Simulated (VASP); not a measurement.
# Mg3ZrN3: single point with PBE

The system is Mg3ZrN3.

```
Mg Zr N
1.0
     4.47241    0.00000    0.00000
     0.00000    4.47241    0.00000
     0.00000    0.00000    4.47241
Mg Zr N
3 1 3
Direct
  0.00000 0.50000 0.50000
  0.50000 0.00000 0.50000
  0.50000 0.50000 0.00000
  0.00000 0.00000 0.00000
  0.50000 0.00000 0.00000
  0.00000 0.50000 0.00000
  0.00000 0.00000 0.50000
```

The cell was generated, and may not be a known phase.

```
Program                : VASP 6.6.1
Task                   : single point
Functional             : PBE
Potentials or basis    : VASP PAW PBE potentials, release 64 (Mg, Zr_sv, N)
Cutoff                 : 600 eV
k mesh                 : 3 × 3 × 3
Occupations            : gaussian, width 0.15 eV
Spin                   : no spin polarisation
Dipole correction      : no
Further INCAR settings : ALGO = Normal; EDIFF = 1e-06; NBANDS = 26
```

The pressure is -0.9 GPa. The band gap on the k mesh is zero (an odd number of electrons rules out a gap without spin polarisation).

Levels at points of the mesh, in eV from the Fermi level:
| k point | band 15 | band 16 | band 17 | band 18 | band 19 | band 20 |
| --- | --- | --- | --- | --- | --- | --- |
| (0.00, 0.00, 0.00) | -0.94 | -0.94 | -0.94 | 0.66 | 0.66 | 0.66 |

Run time: 20 s on 1 thread of Intel Xeon 8481C, on a shared host, peak memory 0.2 GiB.

Caveat: the k points lie up to 0.47 Å⁻¹ apart, too coarse for converged energies and pressures of a metal; an odd number of electrons without spin polarisation forces a metal; a magnetic or distorted state may lie lower.
